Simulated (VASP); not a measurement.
# CrO2 (P4_2/mnm) in VASP: single point with PBE

Aim: the single point of CrO2 with PBE.

Everything below comes from runs of VASP 6.6.1. Logs are shortened: lines on timing, memory, paths and dates and some standing lists are left out, and cuts for length are marked.

## (1) The cell of the first run

Symmetry: P4_2/mnm, No. 136, tetragonal system. Conventional cell: a = 4.444 Å, b = 4.444 Å, c = 2.922 Å, α = 90.00°, β = 90.00°, γ = 90.00°. Within 2.5 Å of Cr (site symmetry mmm) lie 6 O at 1.91 Å. Within 2.5 Å of O (site symmetry m2m) lie 3 Cr at 1.91 Å and 1 O at 2.47 Å.

## (2) Single point, PBE, collinear spin, ferromagnetic start

Input file INCAR:

```
SYSTEM = CrO2
PREC     = Accurate       ! precision mode
ENCUT    = 520            ! plane-wave cutoff, eV
EDIFF    = 1E-6           ! SCF threshold, eV
ISMEAR   = 0              ! smearing method
SIGMA    = 0.05           ! smearing width, eV
LREAL    = .False.        ! projectors in reciprocal space
LASPH    = .True.         ! aspherical terms in the spheres
NELM     = 150            ! most SCF steps
ALGO     = Normal         ! electronic algorithm
ISIF     = 2              ! what is computed and relaxed
LWAVE    = .False.        ! write WAVECAR
LCHARG   = .False.        ! write CHGCAR
ISPIN    = 2              ! spin polarisation
MAGMOM   = 1.93 1.93 0 0 0 0 ! initial moments
LORBIT   = 11             ! projections on sites
LMAXMIX  = 4              ! l up to which the mixer works
GGA      = PE             ! functional
NBANDS   = 37             ! bands
```

Input file KPOINTS:

```
Automatic mesh
0
Gamma
  6 6 10
  0 0 0
```

Input file POSCAR:

```
CrO2
1.0
    4.4439090576      0.0000000000      0.0000000000
    0.0000000000      4.4439090576      0.0000000000
    0.0000000000      0.0000000000      2.9217460561
Cr O
2 4
Direct
    0.0000000000      0.0000000000      0.0000000000
    0.5000000000      0.5000000000      0.5000000000
    0.3036626104      0.3036626104      0.0000000000
    0.1963373896      0.8036626104      0.5000000000
    0.6963373896      0.6963373896      0.0000000000
    0.8036626104      0.1963373896      0.5000000000
```

Potentials or basis: VASP PAW PBE potentials, release 64 (Cr_pv, O).

The run is started by

```sh
cat potpaw_PBE.64/Cr_pv/POTCAR potpaw_PBE.64/O/POTCAR > POTCAR
mpirun -np 1 vasp_std > vasp.out
```

OUTCAR:

```text
SYSTEM = CrO2
   PREC = Accurate
   ENCUT = 520
   EDIFF = 1E-6
   ISMEAR = 0
   LREAL = .False.
   LASPH = .True.
   NELM = 150
   ISIF = 2
   ISPIN = 2
   LORBIT = 11
   GGA = PE

 ion  position               nearest neighbor table
   1  0.000  0.000  0.000-   3 1.91   5 1.91   4 1.91   6 1.91   4 1.91   6 1.91
   2  0.500  0.500  0.500-   4 1.91   6 1.91   5 1.91   3 1.91   3 1.91   5 1.91
   3  0.304  0.304  0.000-   1 1.91   2 1.91   2 1.91
   4  0.196  0.804  0.500-   2 1.91   1 1.91   1 1.91
   5  0.696  0.696  0.000-   1 1.91   2 1.91   2 1.91
   6  0.804  0.196  0.500-   2 1.91   1 1.91   1 1.91

  LATTYP: Found a simple tetragonal cell.
 ALAT       =     4.4439090576
 C/A-ratio  =     0.6574720630

  Lattice vectors:

 A1 = (   4.4439090576,   0.0000000000,   0.0000000000)
 A2 = (   0.0000000000,   4.4439090576,   0.0000000000)
 A3 = (   0.0000000000,   0.0000000000,   2.9217460561)

Analysis of symmetry for initial positions (statically):
=====================================================================
 Subroutine PRICEL returns:
 Original cell was already a primitive cell.

 Routine SETGRP: Setting up the symmetry group for a
 simple tetragonal supercell.

 Subroutine GETGRP returns: Found 16 space group operations
 (whereof  8 operations were pure point group operations)
 out of a pool of 16 trial point group operations.

The static configuration has the point symmetry D_2h.
 The point group associated with its full space group is D_4h.

Analysis of symmetry for dynamics (positions and initial velocities):
=====================================================================
 Subroutine PRICEL returns:
 Original cell was already a primitive cell.

 Routine SETGRP: Setting up the symmetry group for a
 simple tetragonal supercell.

 Subroutine GETGRP returns: Found 16 space group operations
 (whereof  8 operations were pure point group operations)
 out of a pool of 16 trial point group operations.

The dynamic configuration has the point symmetry D_2h.
 The point group associated with its full space group is D_4h.

Analysis of structural, dynamic, and magnetic symmetry:
=====================================================================
 Subroutine PRICEL returns:
 Original cell was already a primitive cell.

 Routine SETGRP: Setting up the symmetry group for a
 simple tetragonal supercell.

 Subroutine GETGRP returns: Found 16 space group operations
 (whereof  8 operations were pure point group operations)
 out of a pool of 16 trial point group operations.

The overall configuration has the point symmetry D_2h.
 The point group associated with its full space group is D_4h.
[... 145 lines left out ...]

 number of electron      48.0000003 magnetization       3.9997597

 Free energy of the ion-electron system (eV)
  ---------------------------------------------------
  ext. energy  EPLUGINS =         0.00000000
  ---------------------------------------------------
  free energy    TOTEN  =       -50.35612438 eV

  energy without entropy =      -50.35514858  energy(sigma->0) =      -50.35563648

 E-fermi :   5.5010     XC(G=0): -11.8390

 val. band max:        5.4825200516   @ k =   0.0000   0.0000   0.5000
 cond. band min:       5.5060821396   @ k =   0.5000   0.5000   0.4000
 fundamental gap:      0.0235620880
 Fermi energy:         5.5010121187

 spin component 1

 k-point     1 :       0.0000    0.0000    0.0000
  band No.  band energies     occupation
      1     -39.4021      1.00000
      2     -39.4021      1.00000
      3     -39.2756      1.00000
      4     -39.2756      1.00000
      5     -39.2030      1.00000
      6     -39.1898      1.00000
[... 925 lines left out ...]
     35      16.1822      0.00000
     36      16.1822      0.00000

 [... further k-points ...]

 spin component 2

 k-point     1 :       0.0000    0.0000    0.0000
  band No.  band energies     occupation
      1     -37.3757      1.00000
      2     -37.3757      1.00000
      3     -37.0241      1.00000
      4     -37.0241      1.00000
      5     -36.8384      1.00000
      6     -36.8226      1.00000
[... 925 lines left out ...]
     35      16.3626      0.00000
     36      16.3626      0.00000

 [... further k-points ...]

 [bands above 36 left out]

------------------------ aborting loop because EDIFF is reached ----------------------------------------

  FORCE on cell =-STRESS in cart. coord.  units (eV):
  Direction    XX          YY          ZZ          XY          YZ          ZX
  --------------------------------------------------------------------------------------
  -------------------------------------------------------------------------------------
  Total        0.1870872      0.1870872      0.2860189     -0.0000000      0.0000000      0.0000000
  in kB        5.1949554      5.1949554      7.9420484     -0.0000000      0.0000000      0.0000000
  external PRESSURE =       6.1106531 kB  Pullay stress =       0.0000000 kB

 VOLUME and BASIS-vectors are now :
 -----------------------------------------------------------------------------
  energy-cutoff  :      520.00
  volume of cell :       57.70
      direct lattice vectors                 reciprocal lattice vectors
     4.443909058  0.000000000  0.000000000     0.225027107  0.000000000  0.000000000
     0.000000000  4.443909058  0.000000000     0.000000000  0.225027107  0.000000000
     0.000000000  0.000000000  2.921746056     0.000000000  0.000000000  0.342261093

 POSITION                                       TOTAL-FORCE (eV/Angst)
 -----------------------------------------------------------------------------------
      0.00000      0.00000      0.00000        -0.000000     -0.000000      0.000000
      2.22195      2.22195      1.46087        -0.000000     -0.000000      0.000000
      1.34945      1.34945      0.00000        -0.014928     -0.014928     -0.000000
      0.87251      3.57140      1.46087         0.014928     -0.014928      0.000000
      3.09446      3.09446      0.00000         0.014928      0.014928      0.000000
      3.57140      0.87251      1.46087        -0.014928      0.014928      0.000000
 -----------------------------------------------------------------------------------
    total drift:                                0.000000      0.000000     -0.000000

  FREE ENERGIE OF THE ION-ELECTRON SYSTEM (eV)
  ---------------------------------------------------
  free  energy   TOTEN  =       -50.3561243813 eV

  energy  without entropy=      -50.3551485768  energy(sigma->0) =      -50.35563648

 total charge

# of ion       s       p       d       tot
------------------------------------------
    1        0.362   6.455   4.015  10.832
    2        0.362   6.455   4.015  10.832
    3        1.572   3.458   0.000   5.030
    4        1.572   3.458   0.000   5.030
    5        1.572   3.458   0.000   5.030
    6        1.572   3.458   0.000   5.030
--------------------------------------------------
tot          7.011  26.742   8.030  41.783

 magnetization (x)

# of ion       s       p       d       tot
------------------------------------------
    1        0.024   0.032   2.051   2.106
    2        0.024   0.032   2.051   2.106
    3       -0.003  -0.075   0.000  -0.078
    4       -0.003  -0.075   0.000  -0.078
    5       -0.003  -0.075   0.000  -0.078
    6       -0.003  -0.075   0.000  -0.078
--------------------------------------------------
tot          0.038  -0.238   4.101   3.900
```

It took 96 s on 1 thread of Intel Xeon 6975P-C (Granite Rapids), shared host; peak memory 0.31 GiB.

Results:

```yaml
Free_energy: -50.3561 eV
Pressure: 0.6 GPa
Largest_force: 0.021 eV/Å
Band_gap_on_the_k_mesh: zero (filled and empty bands overlap)
Net_moment: 4.00 μB per cell
Site_moments: Cr +2.11; O -0.08 μB
Valence_electrons_inside_the_program's_atomic_spheres: Cr 10.83; O 5.03
```

Forces in eV/Å, atoms in the order of the input:
```
Cr   0.000  0.000  0.000
Cr   0.000  0.000  0.000
O   -0.015 -0.015  0.000
O    0.015 -0.015  0.000
O    0.015  0.015  0.000
O   -0.015  0.015  0.000
```

Caveat: semilocal functionals often make such compounds metallic where correlation or magnetic order opens a gap, which also shifts bond lengths; the run started ferromagnetic, and an antiferromagnetic order may lie lower in energy.

The gap in the log of VASP goes by the Fermi energy; the results here count the filled bands.